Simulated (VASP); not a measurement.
# Cr (P6/mmm) in VASP: a series of runs

Cr is run at these levels: revPBE; tasks: single point.

Program: VASP 6.6.1. These are calculated values, not measurements. Logs are shortened: lines on timing, memory, paths and dates and some standing lists are left out, and cuts for length are marked.

## 1. The cell of the first run

The structure is hexagonal, space group P6/mmm (No. 191). Conventional cell: a = 4.076 Å, b = 4.076 Å, c = 2.208 Å, α = 90.00°, β = 90.00°, γ = 120.00°. Cr (site symmetry 6/mmm) has 14 Cr at 2.21 to 2.60 Å within 2.9 Å. Within 2.9 Å of Cr (site symmetry -6m2) lie 11 Cr at 2.21 to 2.60 Å.

This isn't the form of Cr at room conditions, which is bcc.

## 2. Single point, revPBE (10.59 Å³/atom)

INCAR reads:

```
ALGO     = Normal         # electronic algorithm
EDIFF    = 1E-6           # SCF threshold, eV
ENCUT    = 520            # plane-wave cutoff, eV
GGA      = RE             # functional
ISIF     = 2              # what is computed and relaxed
ISMEAR   = -1             # smearing method
LASPH    = True           # aspherical terms in the spheres
LCHARG   = True           # write CHGCAR
LELF     = True           # ELF
LREAL    = False          # projectors in reciprocal space
LVHAR    = True         
LWAVE    = False          # write WAVECAR
NBANDS   = 25             # bands
NELM     = 100            # most SCF steps
PREC     = Accurate       # precision mode
SIGMA    = 0.1            # smearing width, eV
```

KPOINTS reads:

```
k-points
0
Gamma
  10 10 15
```

POSCAR reads:

```
Cr
1.0
    4.0764387687      0.0000000000      0.0000000000
   -2.0382193843      3.5302995306      0.0000000000
    0.0000000000      0.0000000000      2.2079866997
Cr
3
Direct
    0.0000000000      1.0000000000      0.0000000000
    0.3333333333      0.6666666667      0.5000000000
    0.6666666667      0.3333333333      0.5000000000
```

Potentials or basis: VASP PAW PBE potentials, release 64 (Cr_pv).

Launch:

```
$ cat potpaw_PBE.64/Cr_pv/POTCAR > POTCAR
$ mpirun -np 1 vasp_std > vasp.out
```

OUTCAR:

```text
EDIFF = 1E-6
   ENCUT = 520
   GGA = RE
   ISIF = 2
   ISMEAR = -1
   LASPH = True
   LREAL = False
   NELM = 100
   PREC = Accurate

 ion  position               nearest neighbor table
   1  0.000  0.000  0.000-   2 2.60   3 2.60   2 2.60   3 2.60   2 2.60   2 2.60   3 2.60   3 2.60
                             3 2.60   3 2.60   2 2.60   2 2.60
   2  0.333  0.667  0.500-   3 2.35   3 2.35   3 2.35   1 2.60   1 2.60   1 2.60   1 2.60   1 2.60
                             1 2.60
   3  0.667  0.333  0.500-   2 2.35   2 2.35   2 2.35   1 2.60   1 2.60   1 2.60   1 2.60   1 2.60
                             1 2.60

  LATTYP: Found a hexagonal cell.
 ALAT       =     4.0764387687
 C/A-ratio  =     0.5416459868

  Lattice vectors:

 A1 = (   4.0764387687,   0.0000000000,   0.0000000000)
 A2 = (  -2.0382193843,   3.5302995306,   0.0000000000)
 A3 = (   0.0000000000,   0.0000000000,   2.2079866997)

Analysis of symmetry for initial positions (statically):
=====================================================================
 Subroutine PRICEL returns:
 Original cell was already a primitive cell.

 Routine SETGRP: Setting up the symmetry group for a
 hexagonal supercell.

 Subroutine GETGRP returns: Found 24 space group operations
 (whereof 24 operations were pure point group operations)
 out of a pool of 24 trial point group operations.

The static configuration has the point symmetry D_6h.

Analysis of symmetry for dynamics (positions and initial velocities):
=====================================================================
 Subroutine PRICEL returns:
 Original cell was already a primitive cell.

 Routine SETGRP: Setting up the symmetry group for a
 hexagonal supercell.

 Subroutine GETGRP returns: Found 24 space group operations
 (whereof 24 operations were pure point group operations)
 out of a pool of 24 trial point group operations.

The dynamic configuration has the point symmetry D_6h.

 Subroutine INISYM returns: Found 24 space group operations
 (whereof 24 operations are pure point group operations),
 and found     1 'primitive' translations

----------------------------------------------------------------------------------------

                                     Primitive cell

  volume of cell :      31.7752

  direct lattice vectors                    reciprocal lattice vectors
     4.076438769  0.000000000  0.000000000     0.245312160  0.141631042  0.000000000
    -2.038219384  3.530299531  0.000000000     0.000000000  0.283262083  0.000000000
[... 85 lines left out ...]
   ENCUT  =  520.0 eV  38.22 Ry    6.18 a.u.   7.58  7.58  4.11*2*pi/ulx,y,z
   NELM   =    100;   NELMIN=  2; NELMDL= -5     # of ELM steps
   EDIFF  = 0.1E-05   stopping-criterion for ELM
   LREAL  =      F    real-space projection
   EDIFFG = 0.1E-04   stopping-criterion for IOM
   NSW    =      0    number of steps for IOM
   IBRION =     -1    ionic relax: 0-MD 1-quasi-New 2-CG
   NFREE  =      0    steps in history (QN), initial steepest desc. (CG)
   ISIF   =      2    stress and relaxation
   ISYM   =      2    0-nonsym 1-usesym 2-fastsym
   POTIM  = 0.5000    time-step for ionic-motion
   TEBEG  =    0.0;   TEEND  =   0.0 temperature during run
   PSTRESS=    0.0 pullay stress
   NELECT =      36.0000    total number of electrons
   NUPDOWN=      -1.0000    fix difference up-down
   EMIN   =  10.00;   EMAX   =-10.00  energy-range for DOS
   EFERMI =   0.00;   METHOD = LEGACY
   ISMEAR =    -1;   SIGMA  =   0.10  broadening in eV -4-tet -1-fermi 0-gaus
   EFERMI_NEDOS =   21; number of points for ismear=-14 and -15
   IALGO  =     38    algorithm
   IMIX   =      4    mixing-type and parameters
     AMIX     =   0.40;   BMIX     =  1.00
     AMIX_MAG =   1.60;   BMIX_MAG =  1.00
  volume/ion in A,a.u.               =      10.59        71.48
  Fermi-wavevector in a.u.,A,eV,Ry     =   1.706656  3.225112 39.629350  2.912675
  Thomas-Fermi vector in A             =   2.785652
   LORBIT       =      0    0 simple, 1 ext, 2 COOP (PROOUT), +10 PAW based schemes
   GGA     = RE    functional components
   LHFCALC =     F    Hartree Fock is set to
   AEXX    =    0.0000 exact exchange contribution
   IVDW    =     0    specifies the selected vdW correction
   LEPSILON=     F    determine dielectric tensor
   LRPA    =     F    only Hartree local field effects (RPA)
 non-spin polarized calculation
  energy-cutoff  :      520.00
  volume of cell :       31.78
 maximum number of plane-waves:       879
   NGX = 15   NGY = 15   NGZ =  9

 number of electron      36.0000010 magnetization

 Free energy of the ion-electron system (eV)
  ---------------------------------------------------
  ext. energy  EPLUGINS =         0.00000000
  ---------------------------------------------------
  free energy    TOTEN  =       -25.91047089 eV

  energy without entropy =      -25.76826457  energy(sigma->0) =      -25.83936773

 E-fermi :  12.2738     XC(G=0): -14.0686

 val. band max:       12.2695623274   @ k =   0.1000   0.1000   0.4000
 cond. band min:      12.2798775936   @ k =   0.1000   0.1000   0.4667
 fundamental gap:      0.0103152662
 Fermi energy:        12.2738214865

 k-point     1 :       0.0000    0.0000    0.0000
  band No.  band energies     occupation
      1     -31.0109      2.00000
      2     -31.0109      2.00000
      3     -30.9393      2.00000
      4     -30.9393      2.00000
      5     -30.2140      2.00000
      6     -30.2140      2.00000
[... 661 lines left out ...]
     24      14.8454      0.00000
     25      14.9651      0.00000

 [... further k-points ...]

------------------------ aborting loop because EDIFF is reached ----------------------------------------

  FORCE on cell =-STRESS in cart. coord.  units (eV):
  Direction    XX          YY          ZZ          XY          YZ          ZX
  --------------------------------------------------------------------------------------
  -------------------------------------------------------------------------------------
  Total        7.2310275      7.2310275      7.8790023      0.0000000      0.0000000     -0.0000000
  in kB      364.6041956    364.6041956    397.2765001      0.0000000      0.0000000     -0.0000000
  external PRESSURE =     375.4949638 kB  Pullay stress =       0.0000000 kB

 VOLUME and BASIS-vectors are now :
 -----------------------------------------------------------------------------
  energy-cutoff  :      520.00
  volume of cell :       31.78
      direct lattice vectors                 reciprocal lattice vectors
     4.076438769  0.000000000  0.000000000     0.245312160  0.141631042  0.000000000
    -2.038219384  3.530299531  0.000000000     0.000000000  0.283262083  0.000000000
     0.000000000  0.000000000  2.207986700     0.000000000  0.000000000  0.452901279

 POSITION                                       TOTAL-FORCE (eV/Angst)
 -----------------------------------------------------------------------------------
      0.00000      0.00000      0.00000        -0.000000     -0.000000      0.000000
     -0.00000      2.35353      1.10399         0.000000      0.000000      0.000000
      2.03822      1.17677      1.10399        -0.000000     -0.000000      0.000000
 -----------------------------------------------------------------------------------
    total drift:                               -0.000000      0.000000      0.000000

  FREE ENERGIE OF THE ION-ELECTRON SYSTEM (eV)
  ---------------------------------------------------
  free  energy   TOTEN  =       -25.9104708927 eV

  energy  without entropy=      -25.7682645683  energy(sigma->0) =      -25.83936773
```

stdout:

```text
POSCAR found type information on POSCAR Cr
 POSCAR found :  1 types and       3 ions
 scaLAPACK will be used
 -----------------------------------------------------------------------------
|                                                                             |
|                                                                             |
|     You enforced a specific xc type in the INCAR file but a different       |
|     I HOPE YOU KNOW WHAT YOU ARE DOING!                                     |
|                                                                             |
 -----------------------------------------------------------------------------

 LDA part: xc-table for (Slater+PW92), standard interpolation
 POSCAR, INCAR and KPOINTS ok, starting setup
 FFT: planning ... GRIDC
 FFT: planning ... GRID_SOFT
 FFT: planning ... GRID
 WAVECAR not read
 entering main loop
```

Run time: 39 s. Hardware: 1 thread of Intel Xeon 6975P-C (Granite Rapids), shared host; peak memory 0.18 GiB.

What came out:

```
Free energy            : -25.9105 eV
Pressure               : 37.5 GPa
Band gap on the k mesh : zero (bands 18 and 19 overlap by 1.06 eV)
```

Caveat: the cell stands under pressure; the PAW data sets were made with another functional, which shifts forces and pressure a little; the run has no spin polarisation.

## 3. Single point, revPBE (11.07 Å³/atom)

This run uses another cell than the first one, of 11.07 Å³/atom.

INCAR reads:

```
ALGO     = Normal         # electronic algorithm
EDIFF    = 1E-7           # SCF threshold, eV
ENCUT    = 520            # plane-wave cutoff, eV
GGA      = RE             # functional
ISIF     = 2              # what is computed and relaxed
ISMEAR   = -1             # smearing method
LASPH    = T              # aspherical terms in the spheres
LCHARG   = F              # write CHGCAR
LREAL    = F              # projectors in reciprocal space
LWAVE    = F              # write WAVECAR
NBANDS   = 25             # bands
NELM     = 60             # most SCF steps
PREC     = Accurate       # precision mode
SIGMA    = 0.1            # smearing width, eV
```

KPOINTS is that of step 2.

POSCAR reads:

```
Cr
1.0
    4.1372901096      0.0000000000      0.0000000000
   -2.0686450548      3.5829983378      0.0000000000
    0.0000000000      0.0000000000      2.2409465844
Cr
3
Direct
    0.0000000000      1.0000000000      0.0000000000
    0.3333333333      0.6666666667      0.5000000000
    0.6666666667      0.3333333333      0.5000000000
```

Potentials or basis: VASP PAW PBE potentials, release 64 (Cr_pv).

Launch:

```
$ cat potpaw_PBE.64/Cr_pv/POTCAR > POTCAR
$ mpirun -np 1 vasp_std > vasp.out
```

Wall time 32 s (1 thread of Intel Xeon 6975P-C (Granite Rapids), shared host); peak memory 0.19 GiB.

It converged, with:

```
Free energy            : -26.1780 eV
Pressure               : 22.2 GPa
Band gap on the k mesh : zero (bands 18 and 19 overlap by 0.91 eV)
```

Stress tensor (GPa, compression positive):
```
21.43  0.00  0.00
 0.00 21.43  0.00
 0.00  0.00 23.67
```

Levels at points of the mesh, in eV from the Fermi level:
```
           k point  band 14  band 15  band 16  band 17  band 18  band 19  band 20  band 21  band 22  band 23
(0.00, 0.00, 0.00)    -2.28    -2.22    -2.22    -1.96    -0.37    -0.37     1.41     1.41     1.47     1.47
(0.50, 0.00, 0.00)    -2.62    -2.18    -1.93    -1.79     0.54     0.79     1.48     1.56     1.62     1.91
```

Caveat: the cell stands under pressure; the PAW data sets were made with another functional, which shifts forces and pressure a little; the run has no spin polarisation. Spin polarisation is off, so any magnetic state and its effect on volume and gap are missing.
